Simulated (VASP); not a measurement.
# Sn (C2/c) in VASP: further runs

Sn is run at these levels: PBEsol; tasks: single point.

Everything below comes from runs of VASP 6.6.1. Logs are shortened: lines on timing, memory, paths and dates and some standing lists are left out, and cuts for length are marked.

## (1) The cell of the first run

The typed cell holds 2 atoms: a = 4.243 Å, b = 4.243 Å, c = 4.241 Å, α = 97.23°, β = 97.23°, γ = 138.40°.

## (2) Single point, PBEsol (23.70 Å³/atom)

INCAR

```
SYSTEM = Sn
ALGO = Normal ; EDIFF = 1E-7
ENCUT = 520 ; GGA = PS
ISIF = 2 ; ISMEAR = -1
LASPH = .TRUE. ; LCHARG = .FALSE.
LREAL = .FALSE. ; LWAVE = .FALSE.
NBANDS = 21 ; NELM = 80
PREC = Accurate ; SIGMA = 0.1
```

KPOINTS

```
k-points
0
G
  19 19 13
  0 0 0
```

POSCAR

```
Sn
1.0
   -2.8041296238      2.8053266267      1.5066159514
    2.8053266267     -2.8041296238      1.5066159514
    2.8036408270      2.8036408270     -1.5044217797
Sn
2
Direct
    0.0000117394      0.9999882606      1.0000000000
    0.7499882606      0.2500117394      0.5000000000
```

Potentials or basis: VASP PAW PBE potentials, release 64 (Sn_d).

Command:

```console
cat potpaw_PBE.64/Sn_d/POTCAR > POTCAR
mpirun -np 1 vasp_std > vasp.out
```

OUTCAR:

```text
SYSTEM = Sn
   EDIFF = 1E-7
   ENCUT = 520
   GGA = PS
   ISIF = 2
   ISMEAR = -1
   LASPH = .TRUE.
   LREAL = .FALSE.
   NELM = 80
   PREC = Accurate

 ion  position               nearest neighbor table
   1  0.000  1.000  0.000-   2 2.90   2 2.90   2 2.90   2 2.90   2 3.60   2 3.60   2 3.60   2 3.60

   2  0.750  0.250  0.500-   1 2.90   1 2.90   1 2.90   1 2.90   1 3.60   1 3.60   1 3.60   1 3.60

  LATTYP: Found a base centered monoclinic cell.
 ALAT       =     3.0132323783
 B/A-ratio  =     2.6327106944
 C/A-ratio  =     1.4073807033
 COS(beta)  =    -0.3542271311

  Lattice vectors:

 A1 = (  -2.8041296238,   2.8053266267,   1.5066159514)
 A2 = (   2.8053266267,  -2.8041296238,   1.5066159514)
 A3 = (   2.8036408270,   2.8036408270,  -1.5044217797)

Analysis of symmetry for initial positions (statically):
=====================================================================
 Subroutine PRICEL returns:
 Original cell was already a primitive cell.

 Routine SETGRP: Setting up the symmetry group for a
 base centered monoclinic supercell.

 Subroutine GETGRP returns: Found  4 space group operations
 (whereof  2 operations were pure point group operations)
 out of a pool of  4 trial point group operations.

The static configuration has the point symmetry C_2 .
 The point group associated with its full space group is C_2h.

Analysis of symmetry for dynamics (positions and initial velocities):
=====================================================================
 Subroutine PRICEL returns:
 Original cell was already a primitive cell.

 Routine SETGRP: Setting up the symmetry group for a
 base centered monoclinic supercell.

 Subroutine GETGRP returns: Found  4 space group operations
 (whereof  2 operations were pure point group operations)
 out of a pool of  4 trial point group operations.

The dynamic configuration has the point symmetry C_2 .
 The point group associated with its full space group is C_2h.

 Subroutine INISYM returns: Found  4 space group operations
 (whereof  2 operations are pure point group operations),
 and found     1 'primitive' translations

----------------------------------------------------------------------------------------

                                     Primitive cell

  volume of cell :      47.3989

  direct lattice vectors                    reciprocal lattice vectors
    -2.804129624  2.805326627  1.506615951    -0.000114271  0.178156127  0.331798851
     2.805326627 -2.804129624  1.506615951     0.178156127 -0.000114271  0.331798851
     2.803640827  2.803640827 -1.504421780     0.178301527  0.178301527 -0.000141660

  length of vectors
     4.242981505  4.242981505  4.240765104     0.376603367  0.376603367  0.252156478

  position of ions in fractional coordinates (direct lattice)
     0.000011739  0.999988261  0.000000000
     0.749988261  0.250011739  0.500000000

  ion indices of the primitive-cell ions
   primitive index   ion index
                 1           1
                 2           2

----------------------------------------------------------------------------------------

 KPOINTS: k-points

Automatic generation of k-mesh.
 Grid dimensions read from file:
 generate k-points for:   19   19   13

 Generating k-lattice:

  Cartesian coordinates                     Fractional coordinates (reciprocal lattice)
    -0.000006014  0.009376638  0.017463097     0.052631579  0.000000000 -0.000000000
     0.009376638 -0.000006014  0.017463097     0.000000000  0.052631579 -0.000000000
     0.013715502  0.013715502 -0.000010897    -0.000000000 -0.000000000  0.076923077

  Length of vectors
     0.019821230  0.019821230  0.019396652

  Shift w.r.t. Gamma in fractional coordinates (k-lattice)
     0.000000000  0.000000000  0.000000000

 Subroutine IBZKPT returns following result:
 ===========================================

 Found   1240 irreducible k-points:

 Following reciprocal coordinates:
            Coordinates               Weight
  0.000000  0.000000  0.000000      1.000000
  0.052632 -0.000000  0.000000      4.000000
  0.105263 -0.000000  0.000000      4.000000
  0.157895  0.000000  0.000000      4.000000
  0.210526 -0.000000 -0.000000      4.000000
  0.263158 -0.000000  0.000000      4.000000
[... 16 lines left out ...]
 -0.315789  0.052632  0.000000      4.000000
 -0.263158  0.052632  0.000000      4.000000
 [... further k-points ...]
   k-points           NKPTS =   1240   k-points in BZ     NKDIM =   1240   number of bands    NBANDS=     21
   number of dos      NEDOS =    301   number of ions     NIONS =      2
   total plane-waves  NPLWV =  32768
   dimension x,y,z NGX =    32 NGY =   32 NGZ =   32
   dimension x,y,z NGXF=    64 NGYF=   64 NGZF=   64
   ions per type =               2
   NGX,Y,Z   is equivalent  to a cutoff of  12.54, 12.54, 12.54 a.u.
   NGXF,Y,Z  is equivalent  to a cutoff of  25.08, 25.08, 25.09 a.u.
 SYSTEM =  Sn
   PREC   = accura    normal or accurate (medium, high low for compatibility)
   ISTART =      0    job   : 0-new  1-cont  2-samecut
   ICHARG =      2    charge: 1-file 2-atom 10-const
   ISPIN  =      1    spin polarized calculation?
   LNONCOLLINEAR =      F non collinear calculations
   LSORBIT =      F    spin-orbit coupling
   LASPH  =      T    aspherical Exc in radial PAW
   ENCUT  =  520.0 eV  38.22 Ry    6.18 a.u.   7.89  7.89  7.89*2*pi/ulx,y,z
   NELM   =     80;   NELMIN=  2; NELMDL= -5     # of ELM steps
   EDIFF  = 0.1E-06   stopping-criterion for ELM
   LREAL  =      F    real-space projection
   EDIFFG = 0.1E-05   stopping-criterion for IOM
   NSW    =      0    number of steps for IOM
   IBRION =     -1    ionic relax: 0-MD 1-quasi-New 2-CG
   NFREE  =      0    steps in history (QN), initial steepest desc. (CG)
   ISIF   =      2    stress and relaxation
   ISYM   =      2    0-nonsym 1-usesym 2-fastsym
   POTIM  = 0.5000    time-step for ionic-motion
   TEBEG  =    0.0;   TEEND  =   0.0 temperature during run
   PSTRESS=    0.0 pullay stress
   NELECT =      28.0000    total number of electrons
   NUPDOWN=      -1.0000    fix difference up-down
   EMIN   =  10.00;   EMAX   =-10.00  energy-range for DOS
   EFERMI =   0.00;   METHOD = LEGACY
   ISMEAR =    -1;   SIGMA  =   0.10  broadening in eV -4-tet -1-fermi 0-gaus
   EFERMI_NEDOS =   21; number of points for ismear=-14 and -15
   IALGO  =     38    algorithm
   IMIX   =      4    mixing-type and parameters
     AMIX     =   0.40;   BMIX     =  1.00
     AMIX_MAG =   1.60;   BMIX_MAG =  1.00
  volume/ion in A,a.u.               =      23.70       159.93
  Fermi-wavevector in a.u.,A,eV,Ry     =   1.373635  2.595794 25.672476  1.886874
  Thomas-Fermi vector in A             =   2.499134
   LORBIT       =      0    0 simple, 1 ext, 2 COOP (PROOUT), +10 PAW based schemes
   GGA     = PS    functional components
   LHFCALC =     F    Hartree Fock is set to
   AEXX    =    0.0000 exact exchange contribution
   IVDW    =     0    specifies the selected vdW correction
   LEPSILON=     F    determine dielectric tensor
   LRPA    =     F    only Hartree local field effects (RPA)
 non-spin polarized calculation
  energy-cutoff  :      520.00
  volume of cell :       47.40
 maximum number of plane-waves:      1298
   NGX = 15   NGY = 15   NGZ = 15

 number of electron      27.9999998 magnetization

 Free energy of the ion-electron system (eV)
  ---------------------------------------------------
  ext. energy  EPLUGINS =         0.00000000
  ---------------------------------------------------
  free energy    TOTEN  =        -8.36583857 eV

  energy without entropy =       -8.34051315  energy(sigma->0) =       -8.35317586

 E-fermi :   9.6114     XC(G=0): -11.1052

 val. band max:        9.6089126396   @ k =   0.4737   0.4737   0.0769
 cond. band min:       9.6184916501   @ k =   0.1579   0.1579   0.0000
 fundamental gap:      0.0095790106
 Fermi energy:         9.6114125669

 k-point     1 :       0.0000    0.0000    0.0000
  band No.  band energies     occupation
      1     -12.1917      2.00000
      2     -12.0823      2.00000
      3     -12.0215      2.00000
      4     -12.0128      2.00000
      5     -11.7544      2.00000
      6     -11.7543      2.00000
[... 13 lines left out ...]
     20      20.0198      0.00000
     21      20.7884      0.00000

 k-point     2 :       0.0526   -0.0000    0.0000
  band No.  band energies     occupation
      1     -12.1892      2.00000
      2     -12.0731      2.00000
      3     -12.0182      2.00000
      4     -12.0015      2.00000
      5     -11.7627      2.00000
      6     -11.7622      2.00000
[... 13 lines left out ...]
     20      19.9942      0.00000
     21      20.2021      0.00000

 k-point     3 :       0.1053   -0.0000    0.0000
  band No.  band energies     occupation
      1     -12.1815      2.00000
      2     -12.0470      2.00000
      3     -12.0087      2.00000
      4     -11.9703      2.00000
      5     -11.7817      2.00000
      6     -11.7769      2.00000
[... 13 lines left out ...]
     20      19.0353      0.00000
     21      19.1200      0.00000

 k-point     4 :       0.1579    0.0000    0.0000
  band No.  band energies     occupation
      1     -12.1685      2.00000
      2     -12.0087      2.00000
      3     -11.9939      2.00000
      4     -11.9272      2.00000
      5     -11.8066      2.00000
      6     -11.7889      2.00000
[... 13 lines left out ...]
     20      18.2693      0.00000
     21      18.3805      0.00000

 k-point     5 :       0.2105   -0.0000   -0.0000
  band No.  band energies     occupation
      1     -12.1517      2.00000
      2     -11.9759      2.00000
      3     -11.9675      2.00000
      4     -11.8897      2.00000
      5     -11.8341      2.00000
      6     -11.7877      2.00000
[... 13 lines left out ...]
     20      17.5711      0.00000
     21      18.4170      0.00000

 k-point     6 :       0.2632   -0.0000    0.0000
  band No.  band energies     occupation
      1     -12.1334      2.00000
      2     -11.9580      2.00000
      3     -11.9375      2.00000
      4     -11.8807      2.00000
      5     -11.8596      2.00000
      6     -11.7880      2.00000
[... 13 lines left out ...]
     20      17.0197      0.00000
     21      18.8683      0.00000

 k-point     7 :       0.3158   -0.0000   -0.0000
  band No.  band energies     occupation
      1     -12.1164      2.00000
      2     -11.9475      2.00000
      3     -11.9248      2.00000
      4     -11.8983      2.00000
      5     -11.8746      2.00000
      6     -11.8061      2.00000
[... 13 lines left out ...]
     20      16.6218      0.00000
     21      19.5268      0.00000
[... 291 lines left out ...]
      1     -12.0837      2.00000
      2     -11.9736      2.00000
      3     -11.9609      2.00000
      4     -11.9012      2.00000
      5     -11.8497      2.00000
      6     -11.8376      2.00000
[... 13 lines left out ...]
     20      18.7380      0.00000
     21      20.6042      0.00000

 k-point    21 :      -0.4211    0.0526    0.0000
  band No.  band energies     occupation
      1     -12.0919      2.00000
      2     -11.9547      2.00000
      3     -11.9464      2.00000
      4     -11.9095      2.00000
      5     -11.8582      2.00000
      6     -11.8261      2.00000
[... 13 lines left out ...]
     20      17.5915      0.00000
     21      20.1268      0.00000

 k-point    22 :      -0.3684    0.0526    0.0000
  band No.  band energies     occupation
      1     -12.1046      2.00000
      2     -11.9438      2.00000
      3     -11.9279      2.00000
      4     -11.9156      2.00000
      5     -11.8625      2.00000
      6     -11.8105      2.00000
[... 13 lines left out ...]
     20      17.0397      0.00000
     21      19.3829      0.00000

 k-point    23 :      -0.3158    0.0526    0.0000
  band No.  band energies     occupation
      1     -12.1208      2.00000
      2     -11.9487      2.00000
      3     -11.9427      2.00000
      4     -11.8999      2.00000
      5     -11.8522      2.00000
      6     -11.7934      2.00000
[... 13 lines left out ...]
     20      17.4178      0.00000
     21      18.7450      0.00000

 k-point    24 :      -0.2632    0.0526    0.0000
  band No.  band energies     occupation
      1     -12.1391      2.00000
      2     -11.9729      2.00000
      3     -11.9648      2.00000
      4     -11.9057      2.00000
      5     -11.8299      2.00000
      6     -11.7793      2.00000
[... 13 lines left out ...]
     20      17.9538      0.00000
     21      18.3383      0.00000

 [... further k-points ...]

------------------------ aborting loop because EDIFF is reached ----------------------------------------

  FORCE on cell =-STRESS in cart. coord.  units (eV):
  Direction    XX          YY          ZZ          XY          YZ          ZX
  --------------------------------------------------------------------------------------
  -------------------------------------------------------------------------------------
  Total        2.7474302      2.7474302      2.9615689      0.0199826     -0.0065607     -0.0065607
  in kB       92.8686182     92.8686182    100.1069356      0.6754520     -0.2217663     -0.2217660
  external PRESSURE =      95.2813907 kB  Pullay stress =       0.0000000 kB

 VOLUME and BASIS-vectors are now :
 -----------------------------------------------------------------------------
  energy-cutoff  :      520.00
  volume of cell :       47.40
      direct lattice vectors                 reciprocal lattice vectors
    -2.804129624  2.805326627  1.506615951    -0.000114271  0.178156127  0.331798851
     2.805326627 -2.804129624  1.506615951     0.178156127 -0.000114271  0.331798851
     2.803640827  2.803640827 -1.504421780     0.178301527  0.178301527 -0.000141660

 POSITION                                       TOTAL-FORCE (eV/Angst)
 -----------------------------------------------------------------------------------
      2.80526     -2.80406      1.50662         0.000052     -0.000052      0.000000
      0.00012      2.80472      0.75441        -0.000052      0.000052     -0.000000
 -----------------------------------------------------------------------------------
    total drift:                               -0.000000     -0.000000      0.000000

  FREE ENERGIE OF THE ION-ELECTRON SYSTEM (eV)
  ---------------------------------------------------
  free  energy   TOTEN  =        -8.3658385683 eV

  energy  without entropy=       -8.3405131473  energy(sigma->0) =       -8.35317586
```

Wall time 24 min (1 thread of Oxide Virtual Turin-like, shared host); peak memory 0.92 GiB.

Results:

* Free energy: -8.3658 eV
* Pressure: 9.5 GPa
* Band gap on the k mesh: zero (bands 14 and 15 overlap by 5.00 eV)

Levels at points of the mesh, in eV from the Fermi level:
| k point | band 10 | band 11 | band 12 | band 13 | band 14 | band 15 | band 16 | band 17 | band 18 | band 19 |
| --- | --- | --- | --- | --- | --- | --- | --- | --- | --- | --- |
| (0.00, 0.00, 0.00) | -21.09 | -12.25 | -3.40 | -2.44 | -2.44 | 2.68 | 6.76 | 6.76 | 8.05 | 8.15 |

Caveat: the cell stands under pressure; the PAW data sets were made with another functional, which shifts forces and pressure a little; spin-orbit coupling is left out, which moves the levels of the heavy elements.

## (3) Single point, PBEsol (29.09 Å³/atom)

This run uses another cell than the first one, of 29.09 Å³/atom.

INCAR

```
ALGO     = Normal         # electronic algorithm
EDIFF    = 1E-6           # SCF threshold, eV
ENCUT    = 520            # plane-wave cutoff, eV
GGA      = PS             # functional
ISIF     = 2              # what is computed and relaxed
ISMEAR   = -1             # smearing method
KPAR     = 4            
LASPH    = T              # aspherical terms in the spheres
LCHARG   = F              # write CHGCAR
LREAL    = F              # projectors in reciprocal space
LWAVE    = F              # write WAVECAR
NBANDS   = 21             # bands
NELM     = 100            # most SCF steps
PREC     = Accurate       # precision mode
SIGMA    = 0.1            # smearing width, eV
```

KPOINTS

```
k-points
0
Gamma
  19 19 13
```

POSCAR

```
Sn
1.0
   -3.0022379698      3.0035195395      1.6130565352
    3.0035195395     -3.0022379698      1.6130565352
    3.0017146402      3.0017146402     -1.6107073479
Sn
2
Direct
    0.0000117394      0.9999882606      1.0000000000
    0.7499882606      0.2500117394      0.5000000000
```

Potentials or basis: VASP PAW PBE potentials, release 64 (Sn_d).

Command:

```console
cat potpaw_PBE.64/Sn_d/POTCAR > POTCAR
mpirun -np 4 vasp_std > vasp.out
```

OUTCAR:

```text
EDIFF = 1E-6
   ENCUT = 520
   GGA = PS
   ISIF = 2
   ISMEAR = -1
   LASPH = T
   LREAL = F
   NELM = 100
   PREC = Accurate

 ion  position               nearest neighbor table
   1  0.000  1.000  0.000-   2 3.11   2 3.11   2 3.11   2 3.11
   2  0.750  0.250  0.500-   1 3.11   1 3.11   1 3.11   1 3.11

  LATTYP: Found a base centered monoclinic cell.
 ALAT       =     3.2261135795
 B/A-ratio  =     2.6327106944
 C/A-ratio  =     1.4073807033
[... 766 lines left out ...]

 [... further k-points ...]

------------------------ aborting loop because EDIFF is reached ----------------------------------------

  FORCE on cell =-STRESS in cart. coord.  units (eV):
  Direction    XX          YY          ZZ          XY          YZ          ZX
  --------------------------------------------------------------------------------------
  -------------------------------------------------------------------------------------
  Total       -1.3516383     -1.3516383     -1.2777212      0.0036365     -0.0061461     -0.0061461
  in kB      -37.2273166    -37.2273166    -35.1914630      0.1001571     -0.1692785     -0.1692778
  external PRESSURE =     -36.5486987 kB  Pullay stress =       0.0000000 kB

 VOLUME and BASIS-vectors are now :
 -----------------------------------------------------------------------------
  energy-cutoff  :      520.00
  volume of cell :       58.17
      direct lattice vectors                 reciprocal lattice vectors
    -3.002237970  3.003519540  1.613056535    -0.000106730  0.166400159  0.309904477
     3.003519540 -3.002237970  1.613056535     0.166400159 -0.000106730  0.309904477
     3.001714640  3.001714640 -1.610707348     0.166535964  0.166535964 -0.000132312

 POSITION                                       TOTAL-FORCE (eV/Angst)
 -----------------------------------------------------------------------------------
      3.00345     -3.00217      1.61306         0.000521     -0.000521     -0.000000
      0.00013      3.00287      0.80770        -0.000521      0.000521      0.000000
 -----------------------------------------------------------------------------------
    total drift:                                0.000000     -0.000000     -0.000000

  FREE ENERGIE OF THE ION-ELECTRON SYSTEM (eV)
  ---------------------------------------------------
  free  energy   TOTEN  =        -8.4831539418 eV

  energy  without entropy=       -8.4496525796  energy(sigma->0) =       -8.46640326
```

Run time: 9.7 min. Hardware: 4 MPI ranks of Oxide Virtual Turin-like, shared host; peak memory 1.1 GiB.

What came out:

```yaml
Free_energy: -8.4832 eV
Pressure: -3.7 GPa
Band_gap_on_the_k_mesh: zero (bands 14 and 15 overlap by 3.88 eV)
```

Stress tensor (GPa, compression positive):
```
-3.72  0.01 -0.02
 0.01 -3.72 -0.02
-0.02 -0.02 -3.52
```

Caveat: the cell stands under tension; the PAW data sets were made with another functional, which shifts forces and pressure a little; spin-orbit coupling is left out, which moves the levels of the heavy elements.
